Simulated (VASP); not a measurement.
Write the native input for VASP 6.6.1 that does the following.

| Property | Result |
| --- | --- |
| Task | single point |
| Functional | PBEsol |
| Potentials or basis | VASP PAW PBE potentials, release 64 (Cr_pv) |
| Cutoff | 520 eV |
| k mesh | 18 × 18 × 10 |
| Occupations | gaussian, width 0.1 eV |
| Spin | no spin polarisation |
| Dipole correction | no |
| Further INCAR settings | ALGO = Fast; EDIFF = 1e-06; NBANDS = 19 |

The structure of Cr lies in POSCAR:

```
Cr
1.0
    2.3854366355      0.0000000000      0.0000000000
   -1.1927183178      2.0658487255      0.0000000000
    0.0000000000      0.0000000000      4.2409031552
Cr
2
Direct
    0.3333333333      0.6666666667      0.2500000000
    0.6666666667      0.3333333333      0.7500000000
```

This isn't the form of Cr at room conditions, which is bcc.

These files were run (other wordings do the same):

INCAR

```
PREC = Accurate ; ENCUT = 520
EDIFF = 1E-6 ; ISMEAR = 0
SIGMA = 0.1 ; LREAL = F
LASPH = T ; NELM = 60
ALGO = Fast ; ISIF = 2
LWAVE = F ; LCHARG = F
GGA = PS ; NBANDS = 19
```

KPOINTS

```
regular mesh
0
Gamma
  18 18 10
```

Potentials or basis: VASP PAW PBE potentials, release 64 (Cr_pv).

Launch:

```bash
$ cat potpaw_PBE.64/Cr_pv/POTCAR > POTCAR
$ mpirun -np 1 vasp_std > vasp.out
```

It gave:

```json
{"Pressure": "29.1 GPa", "Band gap on the k mesh": "zero (bands 12 and 13 overlap by 1.52 eV)"}
```

Caveat: the cell stands under pressure; the PAW data sets were made with another functional, which shifts forces and pressure a little; the run has no spin polarisation.

Run time: 2.6 min on 1 thread of Intel Xeon 8259CL, with other jobs on the host, peak memory 0.19 GiB.
